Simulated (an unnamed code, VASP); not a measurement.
# Sn in VASP and in the unnamed code

```
CELL_PARAMETERS angstrom
0.00000 3.27037 3.27037
3.27037 0.00000 3.27037
3.27037 3.27037 0.00000
ATOMIC_POSITIONS crystal
Sn 0.50000 0.50000 0.50000
Sn 0.75000 0.75000 0.75000
```

Alike in both runs: functional PBEsol; k mesh 12 × 12 × 12; occupations gaussian, width 0.1 eV; no spin polarisation.

The unnamed code relaxed the structure, and its values are those at the end. VASP's run is a single point on that final structure, the one shown.

|  | VASP | unnamed code |
| --- | --- | --- |
| version | VASP 6.6.1 | unnamed code |
| potentials or method | VASP PAW PBE potentials, release 64 (Sn_d) | scalar-relativistic, plane waves, PAW |
| plane-wave cutoff (eV) | 520 | 420 |
| valence electrons in the cell | 28 | 28 |

```csv
,VASP,unnamed code,unnamed code less VASP
gap on the k mesh at the Fermi level (eV),none,none,-
pressure (GPa),-0.1,0.0,+0.07
```

VASP's potentials were made for PBE, not for PBEsol. A gap of «none» marks a metal or a gap that the smearing closes.

Cost of the runs:

|  | VASP | unnamed code |
| --- | --- | --- |
| wall time | not given | 6.8 s |
| run on | 1 core | 1 thread |
| processor | Intel Xeon 6975P-C (Granite Rapids) | AMD EPYC 9R45 (Zen 5) |
| launch command | `mpirun -np 1 vasp_std > vasp.out` | `dft run input.yaml --threads 1 --pin off --max-ram 2560MiB --backend cpu --events-out ev --progress --plain --runs-dir out` |

Each run was timed once on a host shared with other jobs, which can slow it. The unnamed code's time covers its whole relaxation, of 5 steps. The unnamed code was a development build. These times show the scale of the cost.
